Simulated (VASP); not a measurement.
# MoS2 in VASP: notebook, part 2 of 2

VASP 6.6.1.

## (4) Single point, PBE+D3(BJ)

This run uses another cell than the first one.

INCAR

```
SYSTEM = MoS2
  PREC = Accurate
  ENCUT = 400
  EDIFF = 1E-6
  ISMEAR = 0
  SIGMA = 0.1
  LREAL = .FALSE.
  LASPH = .TRUE.
  NELM = 120
  ALGO = Normal
  ISIF = 2
  LWAVE = .FALSE.
  LCHARG = .FALSE.
  LDIPOL = .TRUE.
  IDIPOL = 3
  DIPOL = 0.5 0.5 0.500
  GGA = PE
  IVDW = 12
  NBANDS = 20
  GGA_COMPAT = .FALSE.
  NELMDL = -8
```

KPOINTS

```
regular mesh
0
G
  15 15 1
  0 0 0
```

POSCAR

```
MoS2
1.0
    3.1350000000      0.0000000000      0.0000000000
   -1.5675000000      2.7149896409      0.0000000000
    0.0000000000      0.0000000000     32.0000000000
Mo S
1 2
Direct
    0.0000000000      0.0000000000      0.5000000000
    0.3333333333      0.6666666667      0.5492031250
    0.6666666667      0.3333333333      0.4507968750
```

Potentials or basis: VASP PAW PBE potentials, release 64 (Mo_sv, S).

Started as:

```console
$ cat potpaw_PBE.64/Mo_sv/POTCAR potpaw_PBE.64/S/POTCAR > POTCAR
$ mpirun -np 1 vasp_std > vasp.out
```

OUTCAR:

```text
SYSTEM = MoS2
   PREC = Accurate
   ENCUT = 400
   EDIFF = 1E-6
   ISMEAR = 0
   LREAL = .FALSE.
   LASPH = .TRUE.
   NELM = 120
   ISIF = 2
   GGA = PE
   IVDW = 12
   NELMDL = -8
 IVDW          = 12

 ion  position               nearest neighbor table
   1  0.000  0.000  0.500-   2 2.40   3 2.40   3 2.40   2 2.40   3 2.40   2 2.40
   2  0.333  0.667  0.549-   1 2.40   1 2.40   1 2.40
   3  0.667  0.333  0.451-   1 2.40   1 2.40   1 2.40

  LATTYP: Found a hexagonal cell.
 ALAT       =     3.1350000000
 C/A-ratio  =    10.2073365231

[... 752 lines left out ...]

  FORCE on cell =-STRESS in cart. coord.  units (eV):
  Direction    XX          YY          ZZ          XY          YZ          ZX
  --------------------------------------------------------------------------------------
  -------------------------------------------------------------------------------------
  Total       0.82148     0.82148     1.54782     0.00000     0.00000     0.00000
  in kB       4.83230     4.83230     9.10491     0.00000     0.00000     0.00000
  external pressure =        6.26 kB  Pullay stress =        0.00 kB

 VOLUME and BASIS-vectors are now :
 -----------------------------------------------------------------------------
  energy-cutoff  :      400.00
  volume of cell :      272.37
      direct lattice vectors                 reciprocal lattice vectors
     3.135000000  0.000000000  0.000000000     0.318979266  0.184162765  0.000000000
    -1.567500000  2.714989641  0.000000000     0.000000000  0.368325531  0.000000000
     0.000000000  0.000000000 32.000000000     0.000000000  0.000000000  0.031250000

 POSITION                                       TOTAL-FORCE (eV/Angst)
 -----------------------------------------------------------------------------------
      0.00000      0.00000     16.00000         0.000000      0.000000      0.000000
     -0.00000      1.80999     17.57450        -0.000000      0.000000      0.531509
      1.56750      0.90500     14.42550        -0.000000      0.000000     -0.531509
 -----------------------------------------------------------------------------------
    total drift:                               -0.000000      0.000000      0.000000

  FREE ENERGIE OF THE ION-ELECTRON SYSTEM (eV)
  ---------------------------------------------------
  free  energy   TOTEN  =       -21.9412185159 eV

  energy  without entropy=      -21.9312896176  energy(sigma->0) =      -21.93625407

 vacuum level on the upper side and lower side of the slab         2.506         2.506
```

stdout:

```text
POSCAR found type information on POSCAR MoS
 POSCAR found :  2 types and       3 ions
 scaLAPACK will be used
 LDA part: xc-table for (Slater+PW92), standard interpolation
 POSCAR, INCAR and KPOINTS ok, starting setup
 FFT: planning ... GRIDC
 FFT: planning ... GRID_SOFT
 FFT: planning ... GRID
 WAVECAR not read
 entering main loop
```

Run time: 3 min. Hardware: 1 thread of Intel Xeon 8481C, shared host; peak memory 0.33 GiB.

Results:

```
Free energy                : -21.9412 eV
Largest force              : 0.532 eV/Å
Band gap on the k mesh     : zero (bands 13 and 14 overlap by 0.61 eV)
Dispersion energy per atom : -0.323 eV
```

Forces in eV/Å, atoms in the order of the input:
```
Mo   0.000  0.000  0.000
S    0.000  0.000  0.532
S    0.000  0.000 -0.532
```

## (5) Single point, PBE+D3(BJ)

This run uses another cell than the first one.

INCAR

```
SYSTEM = MoS2
PREC = Accurate
ENCUT = 400
EDIFF = 1E-6
ISMEAR = 0
SIGMA = 0.1
LREAL = .False.
LASPH = .True.
NELM = 120
ALGO = Normal
ISIF = 2
LWAVE = .False.
LCHARG = .True.
LDIPOL = .True.
IDIPOL = 3
DIPOL = 0.5 0.5 0.500
GGA = PE
IVDW = 12
LELF = .True.
LVHAR = .True.
LVACPOTAV = .True.
NBANDS = 20
GGA_COMPAT = .False.
NELMDL = -8
```

KPOINTS

```
Automatic mesh
0
Gamma
  15 15 1
  0 0 0
```

POSCAR

```
MoS2
1.0
    3.2920000000      0.0000000000      0.0000000000
   -1.6460000000      2.8509556293      0.0000000000
    0.0000000000      0.0000000000     32.0000000000
Mo S
1 2
Direct
    0.0000000000      0.0000000000      0.5000000000
    0.3333333333      0.6666666667      0.5524687500
    0.6666666667      0.3333333333      0.4475312500
```

Started as:

```console
$ cat potpaw_PBE.64/Mo_sv/POTCAR potpaw_PBE.64/S/POTCAR > POTCAR
$ mpirun -np 1 vasp_std > vasp.out
```

It took 3.2 min on 1 thread of Intel Xeon (Emerald Rapids), shared host; peak memory 0.38 GiB.

The run converged. Its results:

| Item | Value |
| --- | --- |
| Free energy | -21.5474 eV |
| Largest force | 1.868 eV/Å |
| Band gap on the k mesh | zero (bands 13 and 14 overlap by 0.57 eV) |
| Dispersion energy per atom | -0.286 eV |
| Work function of the upper face | 5.24 eV |
| Work function of the lower face | 5.24 eV |

Forces on the atoms (eV/Å):
```
Mo   0.000  0.000  0.000
S    0.000  0.000 -1.868
S    0.000  0.000  1.868
```

Levels at points of the mesh, in eV from the Fermi level:
| k point | band 11 | band 12 | band 13 | band 14 | band 15 | band 16 |
| --- | --- | --- | --- | --- | --- | --- |
| (0.00, 0.00, 0.00) | -0.89 | -0.70 | -0.70 | -0.20 | -0.20 | 2.65 |

## (6) Single point, PBE+D3(BJ)

This run uses another cell than the first one.

INCAR

```
PREC = Accurate
ENCUT = 400
EDIFF = 1E-6
ISMEAR = 0
SIGMA = 0.1
LREAL = F
LASPH = T
NELM = 120
ALGO = Normal
ISIF = 2
LWAVE = F
LCHARG = F
LDIPOL = T
IDIPOL = 3
DIPOL = 0.5 0.5 0.500
GGA = PE
IVDW = 12
NBANDS = 20
GGA_COMPAT = F
NELMDL = -8
```

KPOINTS

```
Automatic mesh
0
Gamma
  15 15 1
```

POSCAR

```
MoS2
1.0
    3.0830000000      0.0000000000      0.0000000000
   -1.5415000000      2.6699563199      0.0000000000
    0.0000000000      0.0000000000     32.0000000000
Mo S
1 2
Direct
    0.0000000000      0.0000000000      0.5000000000
    0.3333333333      0.6666666667      0.5524687500
    0.6666666667      0.3333333333      0.4475312500
```

Potentials or basis: VASP PAW PBE potentials, release 64 (Mo_sv, S).

Started as:

```console
$ cat potpaw_PBE.64/Mo_sv/POTCAR potpaw_PBE.64/S/POTCAR > POTCAR
$ mpirun -np 1 vasp_std > vasp.out
```

Run time: 2.1 min. Hardware: 1 thread of Intel Xeon (Emerald Rapids), shared host; peak memory 0.32 GiB.

The run converged. Its results:

```
Free energy                : -21.9149 eV
Largest force              : 0.691 eV/Å
Band gap on the k mesh     : zero (bands 13 and 14 overlap by 0.43 eV)
Dispersion energy per atom : -0.327 eV
```

Forces in eV/Å, atoms in the order of the input:
```
Mo   0.000  0.000  0.000
S    0.000  0.000 -0.691
S    0.000  0.000  0.691
```

Levels at points of the mesh, in eV from the Fermi level:
```csv
k point,band 11,band 12,band 13,band 14,band 15,band 16
"(0.00, 0.00, 0.00)",-1.44,-0.57,-0.57,0.35,0.35,3.23
```

## (7) The runs side by side

| cell | gap on the mesh (eV) | largest force (eV/Å) |
| --- | --- | --- |
| a = 3.187, b = 3.187, c = 32.000 Å, angles 90.0, 90.0, 120.0°, 3 atoms, atomic positions A | none | 1.71 |
| a = 3.030, b = 3.030, c = 32.000 Å, angles 90.0, 90.0, 120.0°, 3 atoms, atomic positions B | none | 2.30 |
| a = 3.135, b = 3.135, c = 32.000 Å, angles 90.0, 90.0, 120.0°, 3 atoms, atomic positions C | none | 0.53 |
| a = 3.292, b = 3.292, c = 32.000 Å, angles 90.0, 90.0, 120.0°, 3 atoms, atomic positions D | none | 1.87 |
| a = 3.083, b = 3.083, c = 32.000 Å, angles 90.0, 90.0, 120.0°, 3 atoms, atomic positions D | none | 0.69 |

Alike in all rows: task single point; level PBE+D3(BJ); potentials or basis VASP PAW PBE potentials, release 64 (Mo_sv, S); no spin polarisation; k mesh 15 × 15 × 1; cutoff (eV) 400; smearing gaussian 0.1 eV.

Absolute energies hang on the potentials; compare differences alone.
